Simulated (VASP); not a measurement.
H6C3O2: single point with PBE+D3(BJ)

The system is H6C3O2.

```
O C H
1.0
     7.99740    0.00000    0.00000
     0.00000    7.99740    0.00000
     0.00000    0.00000    7.99740
O C H
6 9 18
Direct
  0.44176 0.72495 0.40371
  0.00652 0.83607 0.26837
  0.59161 0.30803 0.58088
  0.88040 0.13484 0.00401
  0.58795 0.88456 0.93618
  0.56260 0.29952 0.00130
  0.58041 0.74404 0.37900
  0.92694 0.79701 0.15788
  0.45416 0.29537 0.62986
  0.09356 0.07374 0.79018
  0.90391 0.10141 0.83182
  0.40524 0.64946 0.89698
  0.56949 0.71169 0.94615
  0.45430 0.12849 0.21997
  0.52276 0.30447 0.18006
  0.77752 0.20048 0.01971
  0.85061 0.20290 0.75817
  0.83705 0.99196 0.78969
  0.13306 0.08815 0.65781
  0.18861 0.15758 0.85454
  0.10866 0.94798 0.81962
  0.70465 0.89819 0.94705
  0.59804 0.66602 0.07794
  0.66147 0.65052 0.86164
  0.38779 0.51602 0.90958
  0.30081 0.70299 0.97658
  0.36643 0.69558 0.78259
  0.60367 0.41470 0.98088
  0.42733 0.39462 0.19498
  0.63428 0.34272 0.24862
  0.43110 0.11391 0.35183
  0.34082 0.10886 0.13024
  0.56800 0.04436 0.18535
```

```
Program                : VASP 6.6.1
Task                   : single point
Functional             : PBE
Dispersion             : D3(BJ)
Potentials or basis    : VASP PAW PBE potentials, release 64 (O, C, H)
Cutoff                 : 520 eV
k mesh                 : 1 × 1 × 1
Occupations            : fermi-dirac, width 0.05 eV
Spin                   : no spin polarisation
Dipole correction      : no
Further INCAR settings : LREAL = Auto; ALGO = Normal; EDIFF = 1e-06; NBANDS = 67
```

- Pressure: 0.5 GPa
- Largest force: 3.500 eV/Å
- Band gap on the k mesh: 3.59 eV
- Dispersion energy per atom: -0.037 eV

Forces on the atoms (eV/Å):
```
O   -0.833 -0.116  0.179
O    0.690  0.293  0.945
O   -2.470 -0.162  0.980
O    0.255 -0.219  0.687
O   -1.552  0.174 -0.305
O    0.854  0.953  0.242
C    0.765  0.074 -0.084
C   -0.606 -0.246 -0.949
C    2.504  0.243 -0.891
C   -0.169  2.108 -0.134
C    1.358  1.323 -0.873
C   -2.572  0.567  2.304
C    1.297 -1.535  0.834
C    1.426  0.080 -2.053
C   -0.195 -1.613 -0.644
H   -0.145 -0.184 -0.382
H   -0.028  0.426 -0.232
H   -0.326 -0.787 -0.160
H   -0.785 -0.042  0.099
H   -1.109 -0.692  0.026
H    1.076 -1.990  0.687
H    1.618  0.840  0.328
H    0.042  0.213 -0.596
H    0.254 -0.023  0.138
H    0.179 -0.469 -0.298
H    0.762 -0.213  0.038
H   -0.341  0.414 -2.587
H   -0.163 -0.688 -0.282
H   -1.067  1.209  0.420
H    0.206 -0.150  0.386
H   -0.556 -0.123  0.433
H    1.457 -0.165  1.436
H   -1.825  0.501  0.308
```

Stress tensor (GPa, compression positive):
```
-0.75 -0.36  0.77
-0.36  1.49 -0.39
 0.77 -0.39  0.85
```

Levels at points of the mesh, in eV from the valence-band top:
```csv
k point,band 41,band 42,band 43,band 44,band 45,band 46,band 47,band 48,band 49,band 50
"(0.00, 0.00, 0.00)",-2.03,-1.50,-0.77,-0.36,0.00,3.59,3.69,3.72,3.85,4.27
```

It took 2.1 min on 1 thread of Intel Xeon 8259CL, on a shared host, peak memory 0.46 GiB.

Caveat: the k points lie up to 0.79 Å⁻¹ apart.
